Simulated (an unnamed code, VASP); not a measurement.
## One calculation of La, two programs

Contents of INCAR:

```
PREC = Accurate ; ENCUT = 520
EDIFF = 1E-8 ; ISMEAR = -1
SIGMA = 0.08 ; LREAL = False
LASPH = True ; NELM = 100
ALGO = Normal ; ISIF = 2
LWAVE = False ; LCHARG = False
GGA = PS ; LEFG = True
NBANDS = 12
```

KPOINTS

```
regular mesh
0
Gamma
  13 13 13
```

File POSCAR:

```
La
1.0
    0.0000000000      2.6410547414      2.6410547414
    2.6410547414      0.0000000000      2.6410547414
    2.6410547414      2.6410547414      0.0000000000
La
1
Direct
    0.0000000000      0.0000000000      0.0000000000
```

Input for the unnamed code:

```yaml
crystal:
  lattice:
    - [0.0, 2.6410547414, 2.6410547414]
    - [2.6410547414, 0.0, 2.6410547414]
    - [2.6410547414, 2.6410547414, 0.0]
  atoms:
    - { symbol: La, position: [0.0, 0.0, 0.0] }
kpoints:
  mp_grid: { grid: [13, 13, 13] }
  band_path:
    path:
      - [0.0, 0.0, 0.0]
      - [0.5, 0.0, 0.5]
      - [0.625, 0.25, 0.625]
      - [0.375, 0.375, 0.75]
      - [0.0, 0.0, 0.0]
      - [0.5, 0.5, 0.5]
      - [0.5, 0.25, 0.75]
      - [0.5, 0.0, 0.5]
    npoints: 5
scf:
  occupations: { method: fermi_dirac, width: 0.08 }
hamiltonian:
  xc: pbesol
  pseudopotentials: { kind: paw }
output:
  forces: true
  stress: true
  eigenvalues: true
  efg: { contact_densities: true }
  write_density: true
  write_potential: true
  elf: true
  volumetric_format: npy
```

Alike in both runs: task electric field gradients; functional PBEsol; k mesh 13 × 13 × 13; occupations fermi-dirac, width 0.08 eV; no spin polarisation.

|  | VASP | unnamed code |
| --- | --- | --- |
| version | VASP 6.6.1 | unnamed code |
| potentials or method | VASP PAW PBE potentials, release 64 (La) | PAW with the unnamed code's default frozen-core files, scalar-relativistic |
| plane-wave cutoff (eV) | 520 | 420 |
| valence electrons in the cell | 11 | 11 |

```csv
,VASP,unnamed code,unnamed code less VASP
pressure (GPa),-2.1,-2.1,-0.05
```

VASP's potentials were made for PBE, not for PBEsol.

Neither program's run includes spin-orbit coupling.

Time and hardware:

|  | unnamed code | VASP |
| --- | --- | --- |
| wall time | 5.2 s | not given |
| run on | 1 thread | 1 core |
| processor | not recorded | Intel Xeon Platinum 8124M (Skylake/Cascade Lake) |
| launch command | `dft run input.yaml --threads 1 --pin off --max-ram 2048MiB --backend cpu --events-out ev --progress --plain --runs-dir out` | `mpirun -np 1 vasp_std > vasp.out` |

Each time is that of a single run on a host shared with other jobs, which can slow it. A time includes anything else that the run computed. The unnamed code was a development build. These times show the scale of the cost.
